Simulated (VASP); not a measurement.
**CoCl2O2: single point with PBE**

Crystal: CoCl2O2.

```
CELL_PARAMETERS angstrom
3.58087 -3.92695 0.00000
3.58087 3.92695 0.00000
-0.42040 0.00000 3.45761
ATOMIC_POSITIONS crystal
Co 0.00000 0.00000 0.00000
Cl 0.76552 0.76552 0.42794
Cl 0.23448 0.23448 0.57206
O 0.79184 0.20816 0.00000
O 0.20816 0.79184 0.00000
```

```
Program             : VASP 6.6.1
Task                : single point
Functional          : PBE
Potentials or basis : VASP PAW PBE potentials, release 64 (Co, Cl, O)
Cutoff              : 520 eV
k mesh              : 4 × 4 × 7
Occupations         : fermi-dirac, width 0.01 eV
Spin                : collinear spin, ferromagnetic start
Starting moments    : [2.0, 0.0, 0.0, 0.0, 0.0] μB
```

| Quantity | Value |
| --- | --- |
| Pressure | -1.5 GPa |
| Largest force | 0.567 eV/Å |
| Band gap on the k mesh | zero (filled and empty bands overlap) |
| Net moment | 1.00 μB per cell |
| Site moments | Co +0.82; Cl +0.06; O -0.00 μB |
| Valence electrons inside the program's atomic spheres | Co 8.50; Cl 5.02; O 4.81 |

Forces in eV/Å, atoms in the order of the input:
```
Co   0.000  0.000  0.000
Cl   0.253  0.000  0.103
Cl  -0.253  0.000 -0.103
O    0.000 -0.567  0.000
O    0.000  0.567  0.000
```

Stress tensor (GPa, compression positive):
```
-0.96  0.00 -0.22
 0.00 -2.45  0.00
-0.22  0.00 -1.01
```

Levels at points of the mesh, in eV from the Fermi level:
Spin up:
```
           k point  band 14  band 15  band 16  band 17  band 18  band 19  band 20  band 21  band 22  band 23
(0.00, 0.00, 0.00)    -1.47    -0.69    -0.65    -0.60     0.15     0.22     0.34     1.92     7.43     8.87
(0.50, 0.00, 0.00)    -1.72    -1.14    -0.77    -0.67     0.05     0.14     0.31     1.77     8.59     9.20
(0.50, 0.50, 0.00)    -1.85    -1.25    -0.80    -0.77     0.11     0.16     0.18     1.20     9.09     9.62
```
Spin down:
| k point | band 13 | band 14 | band 15 | band 16 | band 17 | band 18 | band 19 | band 20 | band 21 | band 22 |
| --- | --- | --- | --- | --- | --- | --- | --- | --- | --- | --- |
| (0.00, 0.00, 0.00) | -1.53 | -1.16 | -0.67 | -0.61 | -0.51 | 0.54 | 0.65 | 0.99 | 2.24 | 7.49 |
| (0.50, 0.00, 0.00) | -1.68 | -1.46 | -0.97 | -0.73 | -0.61 | 0.49 | 0.57 | 1.00 | 2.10 | 8.64 |
| (0.50, 0.50, 0.00) | -1.97 | -1.45 | -1.12 | -0.75 | -0.71 | 0.55 | 0.58 | 0.95 | 1.55 | 9.17 |

Run time: 2.2 min on 1 thread of AMD EPYC 9R45 96-Core Processor (Zen 5), with other jobs on the host, peak memory 0.3 GiB.

Caveat: a cell with one magnetic atom can't hold antiferromagnetic order, which such compounds often take; semilocal functionals often make such compounds metallic where correlation or magnetic order opens a gap, which also shifts bond lengths. With open d or f shells a metallic result of PBE can be an artefact of self-interaction; +U or a hybrid may open a gap.
